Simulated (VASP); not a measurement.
Wanted: the native input for a VASP 6.6.1 run.

* Task: single point
* Functional: PBEsol
* Potentials or basis: VASP PAW PBE potentials, release 64 (Ti_sv, Al)
* Cutoff: 520 eV
* k mesh: 10 × 10 × 10
* Occupations: gaussian, width 0.1 eV
* Spin: no spin polarisation
* Dipole correction: no
* Further INCAR settings: ALGO = Fast; EDIFF = 1e-06; NBANDS = 27

The structure of TiAl2 lies in POSCAR:

```
TiAl2
1.0
    1.9795500000     -6.0472000000      0.0000000000
    1.9795500000      6.0472000000      0.0000000000
    0.0000000000      0.0000000000      4.0315000000
Ti Al
2 4
Direct
    0.6490000000      0.3510000000      0.0000000000
    0.3510000000      0.6490000000      0.0000000000
    0.0000000000      0.0000000000      0.0000000000
    0.8240000000      0.1760000000      0.5000000000
    0.1760000000      0.8240000000      0.5000000000
    0.5000000000      0.5000000000      0.5000000000
```

These files were run (other wordings do the same):

INCAR

```
SYSTEM = TiAl2
PREC     = Accurate       ! precision mode
ENCUT    = 520            ! plane-wave cutoff, eV
EDIFF    = 1E-6           ! SCF threshold, eV
ISMEAR   = 0              ! smearing method
SIGMA    = 0.1            ! smearing width, eV
LREAL    = .False.        ! projectors in reciprocal space
LASPH    = .True.         ! aspherical terms in the spheres
NELM     = 60             ! most SCF steps
ALGO     = Fast           ! electronic algorithm
ISIF     = 2              ! what is computed and relaxed
LWAVE    = .False.        ! write WAVECAR
LCHARG   = .False.        ! write CHGCAR
GGA      = PS             ! functional
NBANDS   = 27             ! bands
```

KPOINTS

```
Automatic mesh
0
Gamma
  10 10 10
  0 0 0
```

Potentials or basis: VASP PAW PBE potentials, release 64 (Ti_sv, Al).

Run with:

```console
$ cat potpaw_PBE.64/Ti_sv/POTCAR potpaw_PBE.64/Al/POTCAR > POTCAR
$ mpirun -np 1 vasp_std > vasp.out
```

It gave:

```
Pressure               : -2.7 GPa
Largest force          : 0.864 eV/Å
Band gap on the k mesh : zero (bands 18 and 19 overlap by 1.05 eV)
```

Caveat: the PAW data sets were made with another functional, which shifts forces and pressure a little.

Run time: 28 min on 1 thread of Intel(R) Xeon(R) Platinum 8259CL CPU @ 2.50GHz (Skylake/Cascade Lake) (shared host), peak memory 0.54 GiB.
